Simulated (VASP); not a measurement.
Write the native input for VASP 6.6.1 that does the following.

| Property | Result |
| --- | --- |
| Task | single point |
| Functional | r2SCAN |
| Potentials or basis | VASP PAW PBE potentials, release 64 (Al, Cu) |
| Cutoff | 520 eV |
| k mesh | 12 × 12 × 16 |
| Occupations | gaussian, width 0.15 eV |
| Spin | no spin polarisation |
| Dipole correction | no |
| Further INCAR settings | ALGO = Normal; EDIFF = 1e-06; NBANDS = 16 |

Al2Cu:

```xyz
3
Lattice="4.0880 0.0000 0.0000 0.0000 4.0880 0.0000 0.0000 0.0000 2.8513" Properties=species:S:1:pos:R:3 pbc="T T T"
Al    2.0440    0.0000    1.4257
Al    0.0000    2.0440    1.4257
Cu   -0.1061   -0.1061   -0.3000
```

This cell differs from its parent crystal: atom 3 (Cu) moved by (-0.150, -0.300) A along [1 1 0] and z.

One way to write it, as run:

POSCAR

```
Al2Cu
1.0
    4.0880282815      0.0000000000      0.0000000000
    0.0000000000      4.0880282815      0.0000000000
    0.0000000000      0.0000000000      2.8513253939
Al Cu
2 1
Direct
    0.5000000000      0.0000000000      0.5000000000
    0.0000000000      0.5000000000      0.5000000000
   -0.0259455194     -0.0259455194     -0.1052142280
```

INCAR.step1

```
  PREC = Accurate
  ENCUT = 520
  ISMEAR = 0
  SIGMA = 0.15
  LREAL = F
  LASPH = T
  NELM = 60
  NBANDS = 16
  GGA = PE
  ALGO = Normal
  EDIFF = 1E-4
  LWAVE = T
  LCHARG = F
```

INCAR.step2

```
  PREC = Accurate
  ENCUT = 520
  EDIFF = 1E-6
  ISMEAR = 0
  SIGMA = 0.15
  LREAL = F
  LASPH = T
  NELM = 60
  ALGO = Normal
  ISIF = 2
  LWAVE = F
  LCHARG = F
  METAGGA = R2SCAN
  LMIXTAU = T
  NBANDS = 16
  ISTART = 1
```

KPOINTS

```
Automatic mesh
0
Gamma
  12 12 16
```

Potentials or basis: VASP PAW PBE potentials, release 64 (Al, Cu).

Launch:

```console
$ cat potpaw_PBE.64/Al/POTCAR potpaw_PBE.64/Cu/POTCAR > POTCAR
$ cp INCAR.step1 INCAR
$ mpirun -np 1 vasp_std > vasp.out
$ cp INCAR.step2 INCAR
$ mpirun -np 1 vasp_std > vasp.out
```

It gave:

```yaml
Pressure: 3.9 GPa
Largest_force: 2.405 eV/Å
Band_gap_on_the_k_mesh: zero (an odd number of electrons rules out a gap without spin polarisation)
```

Caveat: the cell differs from its parent crystal (atom 3 (Cu) moved by (-0.150, -0.300) A along [1 1 0] and z); the cell stands under pressure; the PAW data sets were made with another functional, which shifts forces and pressure a little.

It took 12 min on 1 thread of Intel(R) Xeon(R) 6975P-C (Granite Rapids), on a shared host, peak memory 0.55 GiB.
